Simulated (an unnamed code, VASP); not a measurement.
**PtSe2 in VASP and in the unnamed code**

```
CELL_PARAMETERS angstrom
3.70279 0.00000 0.00000
-1.85139 3.20671 0.00000
0.00000 0.00000 30.06206
ATOMIC_POSITIONS crystal
Pt 0.00000 0.00000 0.29938
Se 0.33333 0.66667 0.34324
Se 0.66667 0.33333 0.25553
```

Alike in both runs: task single point; functional PBE; k mesh 6 × 6 × 1; no spin polarisation.

```csv
,VASP,unnamed code
version,VASP 6.6.1,unnamed code
potentials or method,"VASP PAW PBE potentials, release 64 (Pt, Se)","plane waves, PAW"
plane-wave cutoff (eV),520,420
occupations,"gaussian, width 0.01 eV",fixed
valence electrons in the cell,22,50
```

|  | VASP | unnamed code | unnamed code less VASP |
| --- | --- | --- | --- |
| gap on the k mesh at the Fermi level (eV) | 1.65 | 1.65 | +0.008 |

VASP's potentials hold 22 valence electrons a cell and the unnamed code's 50, so a difference there can come from the potentials and not from the codes.

Spin-orbit coupling is off throughout.

Cost of the runs:

|  | VASP | unnamed code |
| --- | --- | --- |
| wall time | not given | 39 s |
| run on | 1 core | 4 threads |
| processor | Intel Xeon Platinum 8175M (Skylake/Cascade Lake) | Arm Neoverse V1 |
| launch command | `mpirun -np 1 vasp_std > vasp.out` | `dft run input.yaml --threads 4 --pin off --max-ram 5529MiB --backend cpu --events-out ev --progress --plain --runs-dir out` |

Each run was timed once on a host shared with other jobs, which can slow it. A run may also have computed things that aren't shown. The unnamed code was a development build.
